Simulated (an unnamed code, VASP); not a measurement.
## One calculation of CaAlO, two programs

Contents of INCAR:

```
SYSTEM = CaAlO
  ALGO = Normal
  EDIFF = 1E-7
  ENCUT = 520
  GGA = PE
  ISIF = 2
  ISMEAR = 0
  ISPIN = 2
  LASPH = .TRUE.
  LCHARG = .TRUE.
  LELF = .TRUE.
  LORBIT = 11
  LREAL = .FALSE.
  LVHAR = .TRUE.
  LWAVE = .FALSE.
  MAGMOM = 0 0 1
  NBANDS = 20
  NELM = 150
  PREC = Accurate
  SIGMA = 0.1
```

KPOINTS

```
k-points
0
G
  6 6 6
  0 0 0
```

File POSCAR:

```
CaAlO
1.0
   -1.9134239442      2.4172164224      3.5896428102
    1.9134239442     -2.4172164224      3.5896428102
    1.9134239442      2.4172164224     -3.5896428102
Ca Al O
1 1 1
Direct
    0.0000000000      0.5000000000      0.5000000000
    0.5000000000      0.0000000000      0.5000000000
    0.5000000000      0.5000000000      0.0000000000
```

Input for the unnamed code:

```yaml
crystal:
  lattice:
    - [-1.9134239442, 2.4172164224, 3.5896428102]
    - [1.9134239442, -2.4172164224, 3.5896428102]
    - [1.9134239442, 2.4172164224, -3.5896428102]
  atoms:
    - { symbol: Ca, position: [0.0, 0.5, 0.5] }
    - { symbol: Al, position: [0.5, 0.0, 0.5] }
    - { symbol: O, position: [0.5, 0.5, 0.0], spin: 1.0 }
basis:
  ecutwfc: 420
kpoints:
  mp_grid: { grid: [6, 6, 6] }
hamiltonian:
  xc: pbe
scf:
  occupations: { method: gaussian, width: 0.1 }
  lower_state_search: "off"
output:
  forces: true
  stress: true
  eigenvalues: true
  populations: true
magnetization:
  spin_polarized: true
```

Alike in both runs: task single point; functional PBE; k mesh 6 × 6 × 6; occupations gaussian, width 0.1 eV; collinear spin.

|  | VASP | unnamed code |
| --- | --- | --- |
| version | VASP 6.6.1 | unnamed code |
| potentials or method | VASP PAW PBE potentials, release 64 (Ca_sv, Al, O) | scalar-relativistic, plane waves, PAW |
| plane-wave cutoff (eV) | 520 | 420 |
| valence electrons in the cell | 19 | 19 |

```tsv
	VASP	unnamed code	unnamed code less VASP
gap on the k mesh at the Fermi level (eV)	none	none	-
pressure (GPa)	0.1	0.1	-0.09
traceless stress, the component that is largest in VASP (GPa)	-0.07	-0.07	+0.006
net moment per atom (μB)	0.00	0.00	-0.001
```

A gap of «none» marks a metal or a gap that the smearing closes. The unnamed code's warnings: seeded moment not kept.

Run times:

- unnamed code: 21 s of wall time on 1 thread of an Intel Xeon at 2.5 GHz (Skylake/Cascade Lake), started by `dft run input.yaml --threads 1 --pin off --max-ram 2560MiB --backend cpu --events-out ev --progress --plain --runs-dir out`.

Each run was timed once on a host shared with other jobs, which can slow it. A run may also have computed things that aren't shown. The unnamed code was a development build. These times show the scale of the cost.
